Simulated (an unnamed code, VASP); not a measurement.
## Al2Pt: VASP beside the unnamed code

```
CELL_PARAMETERS angstrom
4.20475 0.00000 0.00000
0.00000 5.94641 0.00000
0.00000 0.00000 23.40949
ATOMIC_POSITIONS crystal
Al 0.00000 0.73556 0.32467
Al 0.00000 0.26444 0.32467
Al 0.50000 0.25076 0.41121
Al 0.50000 0.74924 0.41121
Al 0.00000 0.75152 0.50000
Al 0.00000 0.24848 0.50000
Al 0.50000 0.25076 0.58879
Al 0.50000 0.74924 0.58879
Al 0.00000 0.73556 0.67533
Al 0.00000 0.26444 0.67533
Pt 0.50000 0.50000 0.32385
Pt 0.00000 0.00000 0.40869
Pt 0.50000 0.50000 0.50000
Pt 0.00000 0.00000 0.59131
Pt 0.50000 0.50000 0.67615
```

Alike in both runs: functional PBE; k mesh 8 × 6 × 1; occupations gaussian, width 0.1 eV; no spin polarisation.

The unnamed code relaxed the structure, and its values are those at the end. VASP's run is a single point on that final structure, the one shown.

|  | VASP | unnamed code |
| --- | --- | --- |
| version | VASP 6.6.1 | unnamed code |
| potentials or method | VASP PAW PBE potentials, release 64 (Al, Pt) | scalar-relativistic, plane waves, PAW |
| plane-wave cutoff (eV) | 520 | 420 |
| valence electrons in the cell | 80 | 120 |

The unnamed code gave:

| Quantity | Value |
| --- | --- |
| gap on the k mesh at the Fermi level (eV) | none |
| rms of the force components (eV/Å) | 0.001 |

Question: Estimate VASP's values.

Answer: gap on the k mesh at the Fermi level (eV): none; rms of the force components (eV/Å): 0.003.

A gap of «none» marks a metal or a gap that the smearing closes. The functional is the same, so the differences come from potentials, cutoffs and numerics. VASP's potentials hold 80 valence electrons a cell and the unnamed code's 120, so a difference there can come from the potentials and not from the codes. The unnamed code's warnings: xc potential rough in thin density.

Neither program's run includes spin-orbit coupling.

Time and hardware:

|  | VASP | unnamed code |
| --- | --- | --- |
| wall time | not given | 143 s |
| run on | 1 core | 4 threads |
| processor | Intel Xeon 8259CL | Arm Neoverse V2 |
| launch command | `mpirun -np 1 vasp_std > vasp.out` | `dft run input.yaml --threads 4 --pin off --max-ram 10240MiB --backend cpu --events-out ev --progress --plain --runs-dir out` |

Each run was timed once on a shared host, so it is rough. The unnamed code's time covers its whole relaxation, of 5 steps. The unnamed code was a development build.
